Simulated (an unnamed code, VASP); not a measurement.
# One calculation of InGaN, two programs

File INCAR:

```
PREC = Accurate ; ENCUT = 520
EDIFF = 1E-7 ; ISMEAR = 0
SIGMA = 0.1 ; LREAL = False
LASPH = True ; NELM = 150
ALGO = Normal ; ISIF = 2
LWAVE = False ; LCHARG = False
ISPIN = 2 ; MAGMOM = 0 0 1
LORBIT = 11 ; GGA = PE
NBANDS = 26
```

File KPOINTS:

```
regular mesh
0
Gamma
  6 6 4
```

The input POSCAR:

```
InGaN
1.0
    4.2112452100      0.0000000000      0.0000000000
   -2.1056226000      3.6470453300      0.0000000000
    0.0000000000      0.0000000000      3.7989559000
In Ga N
1 1 1
Direct
    0.3333333300      0.6666666700      0.5000000000
    0.0000000000      0.0000000000      0.5000000000
    0.6666666700      0.3333333300      0.0000000000
```

Input for the unnamed code:

```yaml
crystal:
  lattice:
    - [4.21124521, 0.0, 0.0]
    - [-2.1056226, 3.64704533, 0.0]
    - [0.0, 0.0, 3.7989559]
  atoms:
    - { symbol: In, position: [0.33333333, 0.66666667, 0.5] }
    - { symbol: Ga, position: [0.0, 0.0, 0.5] }
    - { symbol: "N", position: [0.66666667, 0.33333333, 0.0], spin: 1.0 }
basis:
  ecutwfc: 420
kpoints:
  mp_grid: { grid: [6, 6, 4] }
hamiltonian:
  xc: pbe
scf:
  occupations: { method: gaussian, width: 0.1 }
  lower_state_search: "off"
output:
  forces: true
  stress: true
  eigenvalues: true
  populations: true
magnetization:
  spin_polarized: true
```

Change from the starting cell: species swapped into the CaCuGe type (P-6m2, No. 187).

Alike in both runs: task single point; functional PBE; k mesh 6 × 6 × 4; occupations gaussian, width 0.1 eV; collinear spin.

```csv
,VASP,unnamed code
version,VASP 6.6.1,unnamed code
potentials or method,"VASP PAW PBE potentials, release 64 (In_d, Ga_d, N)","scalar-relativistic, plane waves, PAW"
plane-wave cutoff (eV),520,420
valence electrons in the cell,31,31
```

The unnamed code gave:

* gap on the k mesh at the Fermi level (eV): none
* pressure (GPa): 5.0
* traceless stress, the component that is largest in VASP (GPa): -14.60
* net moment per atom (μB): 0.31
* size of the moment on the site where the two differ most (μB): 1.07

Q: Which values does VASP return?

A: gap on the k mesh at the Fermi level (eV): none; pressure (GPa): 5.1; traceless stress, the component that is largest in VASP (GPa): -14.68; net moment per atom (μB): 0.31; size of the moment on the site where the two differ most (μB): 0.77.

Site moments also hang on the region over which each program counts them. A gap of «none» marks a metal or a gap that the smearing closes. With one functional, cell and mesh, what is left measures potentials, basis and numerics.

The k mesh is coarse, so the values compare programs but aren't converged.

How long it took:

- unnamed code: 20 s of wall time on 1 thread of an Intel Xeon at 2.5 GHz (Skylake/Cascade Lake), started by `dft run input.yaml --threads 1 --pin off --max-ram 2560MiB --backend cpu --events-out ev --progress --plain --runs-dir out`.

Each run was timed once on a host shared with other jobs, which can slow it. A time includes anything else that the run computed. The unnamed code was a development build. These times show the scale of the cost.
